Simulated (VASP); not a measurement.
RbCl:

```
CELL_PARAMETERS angstrom
0.00000 3.22975 3.22975
3.22975 0.00000 3.22975
3.22975 3.22975 0.00000
ATOMIC_POSITIONS crystal
Rb 0.00000 0.00000 0.00000
Cl 0.50000 0.50000 0.50000
```

This cell differs from its parent crystal: volume scaled by 0.96.

Base run:

```yaml
Program: VASP 6.6.1
Functional: PBEsol
Potentials_or_basis: VASP PAW PBE potentials, release 64 (Rb_sv, Cl)
Cutoff: 500 eV
k_mesh: 7 × 7 × 7
Occupations: fermi-dirac, width 0.05 eV
Spin: no spin polarisation
```

Its results: band gap on the k mesh 5.01 eV, direct; pressure 0.7 GPa.

Q: The run is repeated on the same cell with these changes: functional from PBEsol to PBE. What comes out?

A: Band gap on the k mesh 5.18 eV, direct; pressure 2.0 GPa.

PBE binds less tightly than PBEsol, so the same cell stands under more pressure.

Caveats: the PAW data sets were made with another functional, which shifts forces and pressure a little (some runs).

A k mesh can miss the band edges.

Wall time of the runs with 2 atoms in the input: PBEsol single point, 15 s on one MPI rank of AMD EPYC 9R45 (Zen 5); PBE single point, 51 s on one MPI rank of AMD EPYC 7R13. The times give a sense of scale, and aren't a controlled comparison. The hosts were shared with other jobs.
